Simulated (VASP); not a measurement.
Set up this calculation in VASP 6.6.1, as the native input.

- Task: single point
- Functional: PBE
- Potentials or basis: VASP PAW PBE potentials, release 64 (Co)
- Cutoff: 520 eV
- k mesh: 17 × 17 × 17
- Occupations: fermi-dirac, width 0.08 eV
- Spin: no spin polarisation
- Dipole correction: no
- Further INCAR settings: ALGO = Normal; EDIFF = 1e-06; NBANDS = 16

The structure of Co lies in POSCAR:

```
Co
1.0
    0.0000000000      1.7721000000      1.7721000000
   -1.7721000000      1.7721000000      0.0000000000
   -1.7721000000     -1.7721000000      3.5442000000
Co
2
Direct
    0.0000000000      0.0000000000      0.0000000000
    0.0000000000      0.5000000000      0.5000000000
```

The input as run:

INCAR

```
SYSTEM = Co
PREC = Accurate
ENCUT = 520
EDIFF = 1E-6
ISMEAR = -1
SIGMA = 0.08
LREAL = .False.
LASPH = .True.
NELM = 100
ALGO = Normal
ISIF = 2
LWAVE = .False.
LCHARG = .True.
GGA = PE
LELF = .True.
LVHAR = .True.
NBANDS = 16
```

KPOINTS

```
regular mesh
0
Gamma
  17 17 17
  0 0 0
```

Potentials or basis: VASP PAW PBE potentials, release 64 (Co).

Launch:

```console
$ cat potpaw_PBE.64/Co/POTCAR > POTCAR
$ mpirun -np 1 vasp_std > vasp.out
```

It gave:

| Quantity | Value |
| --- | --- |
| Pressure | -16.2 GPa |
| Band gap on the k mesh | zero (band 9 reaches 10.20 eV, above the bottom of band 10 at 9.02 eV) |

Caveat: the run has no spin polarisation.

Wall time 3.1 min on 1 thread of Intel Xeon 8259CL, on a shared host, peak memory 0.26 GiB.
